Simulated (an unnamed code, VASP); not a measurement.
## Rb2ZrH4: VASP beside the unnamed code

```
CELL_PARAMETERS angstrom
5.39899 0.00000 0.00000
-2.69950 4.67567 0.00000
0.00000 0.00000 6.00279
ATOMIC_POSITIONS crystal
Rb 0.33333 0.66667 0.00000
Rb 0.66667 0.33333 0.00000
Zr 0.00000 0.00000 0.50000
H 0.33333 0.66667 0.50000
H 0.66667 0.33333 0.50000
H 0.00000 0.00000 0.74434
H 0.00000 0.00000 0.25566
```

Alike in both runs: task relaxation of cell and atoms; functional PBE; k mesh 3 × 3 × 2; occupations gaussian, width 0.15 eV; no spin polarisation.

|  | VASP | unnamed code |
| --- | --- | --- |
| version | VASP 6.6.1 | unnamed code |
| potentials or method | VASP PAW PBE potentials, release 64 (Rb_sv, Zr_sv, H), cutoff 600 eV | scalar-relativistic, plane waves, PAW |
| valence electrons in the cell | 34 | 34 |

VASP gave:

| Item | Value |
| --- | --- |
| gap on the k mesh at the Fermi level, each at its own relaxed structure (eV) | none |
| relaxed volume (Å³/atom) | 18.23 |
| relaxed cell length with the largest relative difference (Å) | 6.344 |

Task: Which values does the unnamed code return?

Result: gap on the k mesh at the Fermi level, each at its own relaxed structure (eV): none; relaxed volume (Å³/atom): 18.04; relaxed cell length with the largest relative difference (Å): 6.280.

A gap of «none» marks a metal or a gap that the smearing closes.

The k mesh is coarse, so the values compare programs but aren't converged. Noted on VASP's run: the volume moved by over 15 %.

Time and hardware:

|  | VASP | unnamed code |
| --- | --- | --- |
| wall time | not given | 81 s |
| run on | 1 core | 1 thread |
| processor | Intel Xeon Platinum 8375C (Ice Lake) | Intel Xeon at 2.5 GHz (Skylake/Cascade Lake) |
| launch command | `mpirun -np 1 vasp_std > vasp.out` | `dft run input.yaml --threads 1 --pin off --max-ram 2560MiB --backend cpu --events-out ev --progress --plain --runs-dir out` |

Each run was timed once on a shared host, so it is rough. The unnamed code's time covers its whole relaxation, of 7 steps. The unnamed code was a development build.
